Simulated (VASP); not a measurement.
A run of VASP 6.6.1 is set up as follows.

The input INCAR:

```
SYSTEM = KTiPt2F6
ALGO = Normal
EDIFF = 1E-6
ENCUT = 600
GGA = PE
GGA_COMPAT = .FALSE.
ISIF = 2
ISMEAR = -1
LASPH = .TRUE.
LCHARG = .FALSE.
LREAL = .FALSE.
LWAVE = .FALSE.
NBANDS = 52
NELM = 120
PREC = Accurate
SIGMA = 0.005
```

The input KPOINTS:

```
k-points
0
G
  4 4 4
  0 0 0
```

Contents of POSCAR:

```
KTiPt2F6
1.0
    0.0000000000      4.0134630000      4.0134630000
    4.0134630000      0.0000000000      4.0134630000
    4.0134630000      4.0134630000      0.0000000000
F Ti Pt K
6 1 2 1
Direct
    0.7807000000      0.2193000000      0.2193000000
    0.2193000000      0.7807000000      0.2193000000
    0.2193000000      0.7807000000      0.7807000000
    0.7807000000      0.2193000000      0.7807000000
    0.2193000000      0.2193000000      0.7807000000
    0.7807000000      0.7807000000      0.2193000000
    0.0000000000      0.0000000000      0.0000000000
    0.2500000000      0.2500000000      0.2500000000
    0.7500000000      0.7500000000      0.7500000000
    0.5000000000      0.5000000000      0.5000000000
```

Potentials or basis: VASP PAW PBE potentials, release 64 (F, Ti_sv, Pt, K_sv).

The run is started by

```bash
$ cat potpaw_PBE.64/F/POTCAR potpaw_PBE.64/Ti_sv/POTCAR potpaw_PBE.64/Pt/POTCAR potpaw_PBE.64/K_sv/POTCAR > POTCAR
$ mpirun -np 1 vasp_std > vasp.out
```

(1) What does it give for the largest force?

(2) What does it give for the band gap on the k mesh?

(3) Estimate the pressure.

Answers

(1) 2.694 eV/Å.

(2) zero (an odd number of electrons rules out a gap without spin polarisation).

(3) 30.9 GPa.

Caveat: the cell stands under pressure; spin-orbit coupling is left out, which moves the levels of the heavy elements; an odd number of electrons without spin polarisation forces a metal; a magnetic or distorted state may lie lower; semilocal functionals often make such compounds metallic where correlation or magnetic order opens a gap, which also shifts bond lengths.

Cost: the PBE single point behind this (10 atoms in its input) took 2.3 min of wall time on one MPI rank of Intel Xeon 8481C. The host was shared, so the time is rough.
